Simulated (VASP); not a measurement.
Sn2TeO3: single point with PBE

The system is Sn2TeO3.

```
CELL_PARAMETERS angstrom
2.89461 1.67120 4.09892
-2.89461 1.67120 4.09892
0.00000 -3.34240 4.09892
ATOMIC_POSITIONS crystal
Sn 0.72937 0.72937 0.72937
Sn 0.27063 0.27063 0.27063
Te 0.00000 0.00000 0.00000
O 0.00000 0.50000 0.00000
O 0.50000 0.00000 0.00000
O 0.00000 0.00000 0.50000
```

The cell was generated, and may not be a known phase.

```
Program             : VASP 6.6.1
Task                : single point
Functional          : PBE
Potentials or basis : VASP PAW PBE potentials, release 64 (Sn_d, Te, O)
Cutoff              : 600 eV
k mesh              : 3 × 3 × 3
Occupations         : gaussian, width 0.15 eV
Spin                : no spin polarisation
```

- Pressure: 0.4 GPa
- Largest force: 0.073 eV/Å
- Band gap on the k mesh: zero (bands 26 and 27 overlap by 1.88 eV)

Forces on the atoms (eV/Å):
```
Sn   0.000  0.000 -0.073
Sn   0.000  0.000  0.073
Te   0.000  0.000  0.000
O    0.000  0.000  0.000
O    0.000  0.000  0.000
O    0.000  0.000  0.000
```

Stress tensor (GPa, compression positive):
```
0.44 0.00 0.00
0.00 0.44 0.00
0.00 0.00 0.24
```

Levels at points of the mesh, in eV from the Fermi level:
```csv
k point,band 23,band 24,band 25,band 26,band 27,band 28,band 29,band 30
"(0.00, 0.00, 0.00)",-2.16,-1.56,-0.13,0.71,0.71,0.93,0.93,3.15
```

It took 46 s on 1 thread of Intel(R) Xeon(R) Platinum 8259CL CPU @ 2.50GHz (Skylake/Cascade Lake), with other jobs on the host, peak memory 0.27 GiB.

Caveat: the k points lie up to 0.45 Å⁻¹ apart, too coarse for converged energies and pressures of a metal; spin-orbit coupling is left out, which moves the levels of the heavy elements.
